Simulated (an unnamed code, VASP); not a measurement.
**One calculation of Ge, two programs**

```xyz
2
Lattice="-2.5384 2.5384 1.3896 2.5384 -2.5384 1.3896 2.5384 2.5384 -1.3896" Properties=species:S:1:pos:R:3 pbc="T T T"
Ge    2.5384    0.0000    0.6948
Ge    0.0000    0.0000    1.3896
```

Alike in both runs: functional LDA; k mesh 12 × 12 × 12; no spin polarisation.

The unnamed code relaxed the structure, and its values are those at the end. VASP's run is a single point on that final structure, the one shown.

```csv
,VASP,unnamed code
version,VASP 6.6.1,unnamed code
potentials or method,"VASP PAW LDA potentials, release 64 (Ge_d), cutoff 520 eV","plane waves, PAW"
occupations,"methfessel-paxton of order 1, width 0.1 eV","cold, width 0.1 eV"
valence electrons in the cell,28,28
```

```tsv
	VASP	unnamed code	unnamed code less VASP
pressure (GPa)	0.0	0.0	-0.04
```

LDA's correlation is that of Perdew and Zunger in VASP and of Perdew and Wang (1992) in the unnamed code.

Run times:

- unnamed code: 34 s of wall time on 1 thread of an Arm Neoverse V1.

Each time is that of a single run on a host shared with other jobs, which can slow it. The unnamed code's time covers its whole relaxation, of 5 steps. The unnamed code was a development build. These times show the scale of the cost.
